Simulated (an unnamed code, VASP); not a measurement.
**GaAs in VASP and in the unnamed code**

Contents of POSCAR:

```
GaAs
1.0
    0.0000000000      2.8614159464      2.8090795023
    2.8614159464      0.0000000000      2.8090795023
    2.8614159464      2.8614159464      0.0000000000
Ga As
1 1
Direct
    0.0000000000      0.0000000000      0.0000000000
    0.2500000000      0.2500000000      0.2500000000
```

File INCAR.step1:

```
ALGO = Normal
EDIFF = 1E-4
ENCUT = 520
GGA = PE
GGA_COMPAT = False
ISMEAR = -1
LASPH = True
LCHARG = False
LREAL = False
LSORBIT = True
LWAVE = True
MAGMOM = 0 0 0 0 0 0
NBANDS = 30
NELM = 150
PREC = Accurate
SIGMA = 0.02
```

The input INCAR.step2:

```
ALGO = Normal
EDIFF = 1E-7
ENCUT = 520
GGA_COMPAT = False
ISIF = 2
ISMEAR = -1
ISTART = 1
LASPH = True
LCHARG = False
LMIXTAU = True
LORBIT = 11
LORBMOM = True
LREAL = False
LSORBIT = True
LWAVE = False
MAGMOM = 0 0 0 0 0 0
METAGGA = R2SCAN
NBANDS = 30
NELM = 150
PREC = Accurate
SIGMA = 0.02
```

Contents of KPOINTS:

```
k-points
0
Gamma
  8 8 8
```

Input for the unnamed code:

```yaml
crystal:
  lattice:
    - [0.0, 2.8614159464, 2.8090795023]
    - [2.8614159464, 0.0, 2.8090795023]
    - [2.8614159464, 2.8614159464, 0.0]
  atoms:
    - { symbol: Ga, position: [0.0, 0.0, 0.0] }
    - { symbol: As, position: [0.25, 0.25, 0.25] }
kpoints:
  mp_grid: { grid: [8, 8, 8] }
  band_path:
    path:
      - [0.0, 0.0, 0.0]
      - [-0.5, -0.5, 0.0]
      - [-0.375, -0.375, 0.25]
      - [-0.375, 0.0, 0.375]
      - [0.0, 0.0, 0.5]
      - [-0.5, -0.25, 0.25]
    npoints: 1
hamiltonian:
  xc: r2scan
scf:
  occupations: { method: fermi_dirac, width: 0.02 }
  n_extra_bands: 8
magnetization:
  noncollinear: true
  spin_orbit: true
output:
  forces: true
  stress: true
  eigenvalues: true
```

Change from the starting cell: epitaxial_xy strain +1.0%.

Alike in both runs: task single point; functional r2SCAN; k mesh 8 × 8 × 8; occupations fermi-dirac, width 0.02 eV; non-collinear spin, spin-orbit coupling.

|  | VASP | unnamed code |
| --- | --- | --- |
| version | VASP 6.6.1 | unnamed code |
| potentials or method | VASP PAW PBE potentials, release 64 (Ga_d, As) | plane waves, PAW |
| plane-wave cutoff (eV) | 520 | 500 |
| valence electrons in the cell | 18 | 28 |

```tsv
	VASP	unnamed code	unnamed code less VASP
pressure (GPa)	-0.7	-0.8	-0.11
traceless stress, the component that is largest in VASP (GPa)	0.79	0.80	+0.010
```

VASP's potentials were made for PBE, not for r2SCAN. VASP's potentials hold 18 valence electrons a cell and the unnamed code's 28, so a difference there can come from the potentials and not from the codes.

How long it took:

|  | VASP | unnamed code |
| --- | --- | --- |
| wall time | not given | 6.7 s |
| run on | 1 core | 2 threads |
| processor | virtual AMD Turin | AMD EPYC 7R13 (Zen 3) |
| GPUs | none | 1 NVIDIA H100 GPU |
| launch command | `mpirun -np 1 vasp_ncl > vasp.out` | not recorded |

Each time is that of a single run on a shared host, so it is rough. A time includes anything else that the run computed. The unnamed code was a development build.
